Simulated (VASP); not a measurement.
**Ti2O: single point with PBEsol**

The system is Ti2O.

```xyz
9
Lattice="-2.9530 0.0000 0.0000 -1.4765 -2.5573 0.0000 0.0000 0.0000 16.1712" Properties=species:S:1:pos:R:3 pbc="T T T"
Ti   -2.9530   -1.7049   13.0497
Ti   -2.9530   -1.7049    3.6022
Ti   -2.9530   -1.7049    8.3259
Ti   -1.4765   -0.8524    1.1206
Ti   -1.4765   -0.8524    5.8443
Ti   -1.4765   -0.8524   10.5681
O    -1.4765   -2.5573   11.8089
O    -1.4765   -2.5573    2.3614
O    -1.4765   -2.5573    7.0851
```

This cell differs from its parent crystal: the distance across one plane changed.

```
Program                : VASP 6.6.1
Task                   : single point
Functional             : PBEsol
Potentials or basis    : VASP PAW PBE potentials, release 64 (Ti_sv, O)
Cutoff                 : 520 eV
k mesh                 : 18 × 18 × 4
Occupations            : gaussian, width 0.15 eV
Spin                   : no spin polarisation
Dipole correction      : no
Further INCAR settings : ALGO = Normal; EDIFF = 1e-06; NBANDS = 55
```

- Pressure: -3.1 GPa
- Largest force: 0.590 eV/Å
- Band gap on the k mesh: zero (bands 45 and 46 overlap by 0.42 eV)

Forces in eV/Å, atoms in the order of the input:
```
Ti   0.000  0.000  0.590
Ti   0.000  0.000 -0.263
Ti   0.000  0.000  0.009
Ti   0.000  0.000 -0.590
Ti   0.000  0.000 -0.009
Ti   0.000  0.000  0.263
O    0.000  0.000 -0.167
O    0.000  0.000  0.167
O    0.000  0.000  0.000
```

Stress tensor (GPa, compression positive):
```
-2.65  0.00  0.00
 0.00 -2.65  0.00
 0.00  0.00 -4.10
```

Levels at points of the mesh, in eV from the Fermi level:
```
           k point  band 42  band 43  band 44  band 45  band 46  band 47  band 48  band 49
(0.00, 0.00, 0.00)    -0.20     0.03     0.15     0.15     0.29     0.29     0.53     0.53
(0.50, 0.00, 0.00)    -0.60    -0.53    -0.01     0.01     0.15     0.47     1.06     1.23
(0.00, 0.00, 0.50)    -0.37     0.15     0.15     0.18     0.29     0.29     0.52     0.52
(0.50, 0.00, 0.50)    -0.60    -0.53    -0.09     0.07     0.15     0.50     1.03     1.23
```

It took 44 min on 1 thread of Intel Xeon 8259CL, with other jobs on the host, peak memory 0.72 GiB.

Caveat: the cell differs from its parent crystal (the distance across one plane changed); the cell stands under tension; the PAW data sets were made with another functional, which shifts forces and pressure a little.
